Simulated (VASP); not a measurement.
# W3O (Cccm) in VASP: single point with PBE

Aim: the single point of W3O with PBE.

Program: VASP 6.6.1. These are calculated values, not measurements. Logs are shortened: lines on timing, memory, paths and dates and some standing lists are left out, and cuts for length are marked.

## Step 1: The cell of the first run

The structure is orthorhombic, space group Cccm (No. 66). Conventional cell: a = 6.778 Å, b = 7.037 Å, c = 4.885 Å, α = 90.00°, β = 90.00°, γ = 90.00°. Within 3.2 Å of W (site symmetry m) lie 10 W at 2.44 to 3.03 Å and 4 O at 2.69 to 2.77 Å. W (site symmetry 222) has 10 W at 2.44 to 3.03 Å and 4 O at 2.73 Å within 3.2 Å. Within 3.5 Å of O (site symmetry 2/m) lie 12 W at 2.69 to 2.77 Å.

## Step 2: Single point, PBE (strain +0.0375 x Voigt [0, 0, 0, 0, 0, 1])

INCAR reads:

```
SYSTEM = W3O
  ALGO = Normal
  EDIFF = 1E-7
  ENCUT = 520
  GGA = PE
  ISIF = 2
  ISMEAR = 0
  LASPH = .TRUE.
  LCHARG = .TRUE.
  LELF = .TRUE.
  LREAL = .FALSE.
  LVHAR = .TRUE.
  LWAVE = .FALSE.
  NBANDS = 58
  NELM = 60
  PREC = Accurate
  SIGMA = 0.15
```

KPOINTS reads:

```
k-points
0
G
  8 8 8
  0 0 0
```

POSCAR reads:

```
W3O
1.0
    4.8845028662      0.0915844287      0.0000000000
    0.0915844287      4.8845028662      0.0000000000
    0.0000000000      0.0000000000      4.8845028662
W O
6 2
Direct
    0.5000000000      0.7500000000      0.0000000000
    0.0000000000      0.5000000000      0.7500000000
    0.2500000000      0.0000000000      0.5000000000
    0.5000000000      0.2500000000      0.0000000000
    0.0000000000      0.5000000000      0.2500000000
    0.7500000000      0.0000000000      0.5000000000
    0.5000000000      0.5000000000      0.5000000000
    0.0000000000      0.0000000000      0.0000000000
```

Potentials or basis: VASP PAW PBE potentials, release 64 (W_sv, O).

The run is started by

```bash
> cat potpaw_PBE.64/W_sv/POTCAR potpaw_PBE.64/O/POTCAR > POTCAR
> mpirun -np 1 vasp_std > vasp.out
```

OUTCAR:

```text
SYSTEM = W3O
   EDIFF = 1E-7
   ENCUT = 520
   GGA = PE
   ISIF = 2
   ISMEAR = 0
   LASPH = .TRUE.
   LREAL = .FALSE.
   NELM = 60
   PREC = Accurate

 ion  position               nearest neighbor table
   1  0.500  0.750  0.000-   4 2.44   4 2.44   8 2.69   2 2.95   5 2.95   3 2.97   3 2.97   6 3.01
                             6 3.01   5 3.03   2 3.03
   2  0.000  0.500  0.750-   5 2.44   5 2.44   6 2.95   4 2.95   3 2.95   1 2.95   1 3.03   6 3.03
                             3 3.03   4 3.03
   3  0.250  0.000  0.500-   6 2.44   6 2.44   7 2.69   5 2.95   2 2.95   1 2.97   1 2.97   4 3.01
                             4 3.01   2 3.03   5 3.03
   4  0.500  0.250  0.000-   1 2.44   1 2.44   8 2.69   2 2.95   5 2.95   6 2.97   6 2.97   3 3.01
                             3 3.01   5 3.03   2 3.03
   5  0.000  0.500  0.250-   2 2.44   2 2.44   6 2.95   4 2.95   3 2.95   1 2.95   3 3.03   6 3.03
                             1 3.03   4 3.03
   6  0.750  0.000  0.500-   3 2.44   3 2.44   7 2.69   5 2.95   2 2.95   4 2.97   4 2.97   1 3.01
                             1 3.01   2 3.03   5 3.03
   7  0.500  0.500  0.500-   3 2.69   6 2.69
   8  0.000  0.000  0.000-   1 2.69   4 2.69

  LATTYP: Found a base centered orthorhombic cell.
 ALAT       =     6.7782102577
 B/A-ratio  =     1.0382165605
 C/A-ratio  =     0.7206183757

  Lattice vectors:

 A1 = (  -0.0915844287,  -4.8845028662,   0.0000000000)
 A2 = (   4.8845028662,   0.0915844287,   0.0000000000)
 A3 = (   0.0000000000,   0.0000000000,   4.8845028662)

Analysis of symmetry for initial positions (statically):
=====================================================================
 Subroutine PRICEL returns:
 Original cell was already a primitive cell.

 Routine SETGRP: Setting up the symmetry group for a
 base centered orthorhombic supercell.

 Subroutine GETGRP returns: Found  8 space group operations
 (whereof  4 operations were pure point group operations)
 out of a pool of  8 trial point group operations.

The static configuration has the point symmetry C_2h.
 The point group associated with its full space group is D_2h.

Analysis of symmetry for dynamics (positions and initial velocities):
=====================================================================
 Subroutine PRICEL returns:
 Original cell was already a primitive cell.

 Routine SETGRP: Setting up the symmetry group for a
 base centered orthorhombic supercell.

 Subroutine GETGRP returns: Found  8 space group operations
 (whereof  4 operations were pure point group operations)
 out of a pool of  8 trial point group operations.

The dynamic configuration has the point symmetry C_2h.
 The point group associated with its full space group is D_2h.

 Subroutine INISYM returns: Found  8 space group operations
 (whereof  4 operations are pure point group operations),
 and found     1 'primitive' translations

----------------------------------------------------------------------------------------

                                     Primitive cell

  volume of cell :     116.4953

  direct lattice vectors                    reciprocal lattice vectors
     4.884502866  0.091584429  0.000000000     0.204801126 -0.003840021  0.000000000
     0.091584429  4.884502866  0.000000000    -0.003840021  0.204801126  0.000000000
     0.000000000  0.000000000  4.884502866     0.000000000  0.000000000  0.204729125

  length of vectors
     4.885361395  4.885361395  4.884502866     0.204837123  0.204837123  0.204729125

  position of ions in fractional coordinates (direct lattice)
     0.500000000  0.750000000  0.000000000
     0.000000000  0.500000000  0.750000000
     0.250000000  0.000000000  0.500000000
     0.500000000  0.250000000  0.000000000
     0.000000000  0.500000000  0.250000000
     0.750000000  0.000000000  0.500000000
     0.500000000  0.500000000  0.500000000
     0.000000000  0.000000000  0.000000000

  ion indices of the primitive-cell ions
   primitive index   ion index
                 1           1
                 2           2
                 3           3
                 4           4
                 5           5
                 6           6
                 7           7
                 8           8

----------------------------------------------------------------------------------------

 KPOINTS: k-points

Automatic generation of k-mesh.
 Grid dimensions read from file:
 generate k-points for:    8    8    8

 Generating k-lattice:

  Cartesian coordinates                     Fractional coordinates (reciprocal lattice)
     0.025600141 -0.000480003  0.000000000     0.125000000  0.000000000  0.000000000
    -0.000480003  0.025600141  0.000000000     0.000000000  0.125000000  0.000000000
     0.000000000  0.000000000  0.025591141     0.000000000  0.000000000  0.125000000

  Length of vectors
     0.025604640  0.025604640  0.025591141

  Shift w.r.t. Gamma in fractional coordinates (k-lattice)
     0.000000000  0.000000000  0.000000000

 Subroutine IBZKPT returns following result:
 ===========================================

 Found    105 irreducible k-points:

 Following reciprocal coordinates:
            Coordinates               Weight
  0.000000  0.000000  0.000000      1.000000
  0.125000 -0.000000  0.000000      4.000000
  0.250000 -0.000000  0.000000      4.000000
  0.375000  0.000000  0.000000      4.000000
  0.500000 -0.000000  0.000000      2.000000
  0.125000  0.125000  0.000000      2.000000
[... 16 lines left out ...]
  0.125000 -0.000000  0.125000      8.000000
  0.250000 -0.000000  0.125000      8.000000
 [... further k-points ...]
   k-points           NKPTS =    105   k-points in BZ     NKDIM =    105   number of bands    NBANDS=     58
   number of dos      NEDOS =    301   number of ions     NIONS =      8
   total plane-waves  NPLWV =  46656
   dimension x,y,z NGX =    36 NGY =   36 NGZ =   36
   dimension x,y,z NGXF=    72 NGYF=   72 NGZF=   72
   ions per type =               6   2
   NGX,Y,Z   is equivalent  to a cutoff of  12.25, 12.25, 12.25 a.u.
   NGXF,Y,Z  is equivalent  to a cutoff of  24.50, 24.50, 24.51 a.u.
 SYSTEM =  W3O
   PREC   = accura    normal or accurate (medium, high low for compatibility)
   ISTART =      0    job   : 0-new  1-cont  2-samecut
   ICHARG =      2    charge: 1-file 2-atom 10-const
   ISPIN  =      1    spin polarized calculation?
   LNONCOLLINEAR =      F non collinear calculations
   LSORBIT =      F    spin-orbit coupling
   LASPH  =      T    aspherical Exc in radial PAW
   ENCUT  =  520.0 eV  38.22 Ry    6.18 a.u.   9.08  9.08  9.08*2*pi/ulx,y,z
   NELM   =     60;   NELMIN=  2; NELMDL= -5     # of ELM steps
   EDIFF  = 0.1E-06   stopping-criterion for ELM
   LREAL  =      F    real-space projection
   EDIFFG = 0.1E-05   stopping-criterion for IOM
   NSW    =      0    number of steps for IOM
   IBRION =     -1    ionic relax: 0-MD 1-quasi-New 2-CG
   NFREE  =      0    steps in history (QN), initial steepest desc. (CG)
   ISIF   =      2    stress and relaxation
   ISYM   =      2    0-nonsym 1-usesym 2-fastsym
   POTIM  = 0.5000    time-step for ionic-motion
   TEBEG  =    0.0;   TEEND  =   0.0 temperature during run
   PSTRESS=    0.0 pullay stress
   NELECT =      96.0000    total number of electrons
   NUPDOWN=      -1.0000    fix difference up-down
   EMIN   =  10.00;   EMAX   =-10.00  energy-range for DOS
   EFERMI =   0.00;   METHOD = LEGACY
   ISMEAR =     0;   SIGMA  =   0.15  broadening in eV -4-tet -1-fermi 0-gaus
   EFERMI_NEDOS =   21; number of points for ismear=-14 and -15
   IALGO  =     38    algorithm
   IMIX   =      4    mixing-type and parameters
     AMIX     =   0.40;   BMIX     =  1.00
     AMIX_MAG =   1.60;   BMIX_MAG =  1.00
  volume/ion in A,a.u.               =      14.56        98.27
  Fermi-wavevector in a.u.,A,eV,Ry     =   1.534838  2.900423 32.051606  2.355727
  Thomas-Fermi vector in A             =   2.641710
   LORBIT       =      0    0 simple, 1 ext, 2 COOP (PROOUT), +10 PAW based schemes
   GGA     = PE    functional components
   LHFCALC =     F    Hartree Fock is set to
   AEXX    =    0.0000 exact exchange contribution
   IVDW    =     0    specifies the selected vdW correction
   LEPSILON=     F    determine dielectric tensor
   LRPA    =     F    only Hartree local field effects (RPA)
 non-spin polarized calculation
 Gauss-broadening in eV      SIGMA  =   0.15
  energy-cutoff  :      520.00
  volume of cell :      116.50
 maximum number of plane-waves:      3157
   NGX = 19   NGY = 19   NGZ = 19

 number of electron      95.9999999 magnetization

 Free energy of the ion-electron system (eV)
  ---------------------------------------------------
  ext. energy  EPLUGINS =         0.00000000
  ---------------------------------------------------
  free energy    TOTEN  =       -80.83991214 eV

  energy without entropy =      -80.76170219  energy(sigma->0) =      -80.80080717

 E-fermi :   9.8031     XC(G=0): -13.0706

 val. band max:        9.8030457443   @ k =   0.1250  -0.0000   0.1250
 cond. band min:       9.8034954304   @ k =   0.5000   0.1250   0.3750
 fundamental gap:      0.0004496861
 Fermi energy:         9.8031478693

 k-point     1 :       0.0000    0.0000    0.0000
  band No.  band energies     occupation
      1     -64.4590      2.00000
      2     -64.4026      2.00000
      3     -64.4016      2.00000
      4     -64.1954      2.00000
      5     -64.1953      2.00000
      6     -64.1922      2.00000
[... 50 lines left out ...]
     57      13.1414      0.00000
     58      13.5791      0.00000

 k-point     2 :       0.1250   -0.0000    0.0000
  band No.  band energies     occupation
      1     -64.4550      2.00000
      2     -64.4040      2.00000
      3     -64.3959      2.00000
      4     -64.2027      2.00000
      5     -64.1953      2.00000
      6     -64.1935      2.00000
[... 50 lines left out ...]
     57      12.9307      0.00000
     58      13.5271      0.00000
[... 1279 lines left out ...]
     57      12.8147      0.00000
     58      13.4662      0.00000

 k-point    24 :       0.2500   -0.0000    0.1250
  band No.  band energies     occupation
      1     -64.4410      2.00000
      2     -64.4045      2.00000
      3     -64.3771      2.00000
      4     -64.2270      2.00000
      5     -64.2039      2.00000
      6     -64.1937      2.00000
[... 50 lines left out ...]
     57      12.6331      0.00000
     58      13.1363      0.00000

 [... further k-points ...]

------------------------ aborting loop because EDIFF is reached ----------------------------------------

  FORCE on cell =-STRESS in cart. coord.  units (eV):
  Direction    XX          YY          ZZ          XY          YZ          ZX
  --------------------------------------------------------------------------------------
  -------------------------------------------------------------------------------------
  Total        0.7267022      0.7267022      0.5155420     -0.2748005      0.0000000      0.0000000
  in kB        9.9944452      9.9944452      7.0903264     -3.7793731      0.0000000      0.0000000
  external PRESSURE =       9.0264056 kB  Pullay stress =       0.0000000 kB

 VOLUME and BASIS-vectors are now :
 -----------------------------------------------------------------------------
  energy-cutoff  :      520.00
  volume of cell :      116.50
      direct lattice vectors                 reciprocal lattice vectors
     4.884502866  0.091584429  0.000000000     0.204801126 -0.003840021  0.000000000
     0.091584429  4.884502866  0.000000000    -0.003840021  0.204801126  0.000000000
     0.000000000  0.000000000  4.884502866     0.000000000  0.000000000  0.204729125

 POSITION                                       TOTAL-FORCE (eV/Angst)
 -----------------------------------------------------------------------------------
      2.51094      3.70917      0.00000        -0.274902      0.013125      0.000000
      0.04579      2.44225      3.66338        -0.000000      0.000000      0.000000
      1.22113      0.02290      2.44225         0.013125     -0.274902     -0.000000
      2.46515      1.26692      0.00000         0.274902     -0.013125     -0.000000
      0.04579      2.44225      1.22113        -0.000000     -0.000000      0.000000
      3.66338      0.06869      2.44225        -0.013125      0.274902      0.000000
      2.48804      2.48804      2.44225        -0.000000      0.000000      0.000000
      0.00000      0.00000      0.00000        -0.000000      0.000000      0.000000
 -----------------------------------------------------------------------------------
    total drift:                                0.000000      0.000000     -0.000000

  FREE ENERGIE OF THE ION-ELECTRON SYSTEM (eV)
  ---------------------------------------------------
  free  energy   TOTEN  =       -80.8399121437 eV

  energy  without entropy=      -80.7617021869  energy(sigma->0) =      -80.80080717
```

Wall time 11 min (1 thread of Intel Xeon (Emerald Rapids), shared host); peak memory 0.56 GiB.

Results:

* Free energy: -80.8399 eV
* Pressure: 0.9 GPa
* Largest force: 0.275 eV/Å
* Band gap on the k mesh: zero (bands 48 and 49 overlap by 0.88 eV)

Forces in eV/Å, atoms in the order of the input:
```
W   -0.275  0.013  0.000
W    0.000  0.000  0.000
W    0.013 -0.275  0.000
W    0.275 -0.013  0.000
W    0.000  0.000  0.000
W   -0.013  0.275  0.000
O    0.000  0.000  0.000
O    0.000  0.000  0.000
```

Stress tensor (GPa, compression positive):
```
 1.00 -0.38  0.00
-0.38  1.00  0.00
 0.00  0.00  0.71
```

Caveat: the cell differs from its parent crystal (strain +0.0375 x Voigt [0, 0, 0, 0, 0, 1]); spin-orbit coupling is left out, which moves the levels of the heavy elements.
